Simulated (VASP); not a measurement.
Wanted: the native input for a VASP 6.6.1 run.

```yaml
Task: single point
Functional: PBEsol
Potentials_or_basis: VASP PAW PBE potentials, release 64 (Zr_sv, N)
Cutoff: 520 eV
k_mesh: 12 × 12 × 12
Occupations: gaussian, width 0.1 eV
Spin: no spin polarisation
Dipole_correction: no
Further_INCAR_settings: ALGO = Fast; EDIFF = 1e-07; NBANDS = 57
```

The structure of Zr3N2 lies in POSCAR:

```
Zr3N2
1.0
    2.6824517294      1.5487142281      4.9778826891
   -2.6824517294      1.5487142281      4.9778826891
    0.0000000000     -3.0974284561      4.9778826891
Zr N
6 4
Direct
    0.4211247222      0.0788752778      0.7500000000
    0.0788752778      0.7500000000      0.4211247222
    0.7500000000      0.4211247222      0.0788752778
    0.2500000000      0.5788752778      0.9211247222
    0.9211247222      0.2500000000      0.5788752778
    0.5788752778      0.9211247222      0.2500000000
    0.3378793150      0.3378793150      0.3378793150
    0.1621206850      0.1621206850      0.1621206850
    0.8378793150      0.8378793150      0.8378793150
    0.6621206850      0.6621206850      0.6621206850
```

The input as run:

INCAR

```
SYSTEM = Zr3N2
  PREC = Accurate
  ENCUT = 520
  EDIFF = 1E-7
  ISMEAR = 0
  SIGMA = 0.1
  LREAL = .False.
  LASPH = .True.
  NELM = 100
  ALGO = Fast
  ISIF = 2
  LWAVE = .False.
  LCHARG = .False.
  GGA = PS
  NBANDS = 57
```

KPOINTS

```
Automatic mesh
0
Gamma
  12 12 12
  0 0 0
```

Potentials or basis: VASP PAW PBE potentials, release 64 (Zr_sv, N).

Launch:

```bash
$ cat potpaw_PBE.64/Zr_sv/POTCAR potpaw_PBE.64/N/POTCAR > POTCAR
$ mpirun -np 1 vasp_std > vasp.out
```

Results of the run:

```yaml
Pressure: 35.4 GPa
Largest_force: 0.009 eV/Å
Band_gap_on_the_k_mesh: zero (bands 46 and 47 overlap by 0.82 eV)
```

Caveat: the cell stands under pressure; the PAW data sets were made with another functional, which shifts forces and pressure a little.

Wall time 2.4 h on 1 thread of Oxide Virtual Turin-like Processor, with other jobs on the host, peak memory 0.97 GiB.
